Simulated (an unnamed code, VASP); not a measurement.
# Two plane-wave programs on S

```
CELL_PARAMETERS angstrom
3.29303 0.00000 0.00000
-1.64651 2.85184 0.00000
0.00000 0.00000 34.23345
ATOMIC_POSITIONS crystal
S 0.66667 0.33333 0.27040
S 0.33333 0.66667 0.22487
S 0.00000 0.00000 0.31382
S 0.33333 0.66667 0.35936
```

Alike in both runs: functional PBE; dispersion D3(BJ); k mesh 18 × 18 × 1; occupations gaussian, width 0.1 eV; no spin polarisation.

The unnamed code relaxed the structure, and its values are those at the end. VASP's run is a single point on that final structure, the one shown.

```csv
,VASP,unnamed code
version,VASP 6.6.1,unnamed code
potentials or method,"VASP PAW PBE potentials, release 64 (S)","scalar-relativistic, plane waves, PAW"
plane-wave cutoff (eV),520,420
valence electrons in the cell,24,24
```

The unnamed code gave:

```
gap on the k mesh at the Fermi level (eV) : none
rms of the force components (eV/Å)        : 0.001
```

Problem. Which values does VASP return?

Solution. gap on the k mesh at the Fermi level (eV): none; rms of the force components (eV/Å): 0.005.

A gap of «none» marks a metal or a gap that the smearing closes.

Run times:

- unnamed code: 205 s of wall time on 1 thread of an Intel Xeon at 2.5 GHz (Skylake/Cascade Lake), started by `dft run input.yaml --threads 1 --pin off --max-ram 2560MiB --backend cpu --events-out ev --progress --plain --runs-dir out`.

Each run was timed once on a host shared with other jobs, which can slow it. The unnamed code's time covers its whole relaxation, of 6 steps. The unnamed code was a development build. These times show the scale of the cost.
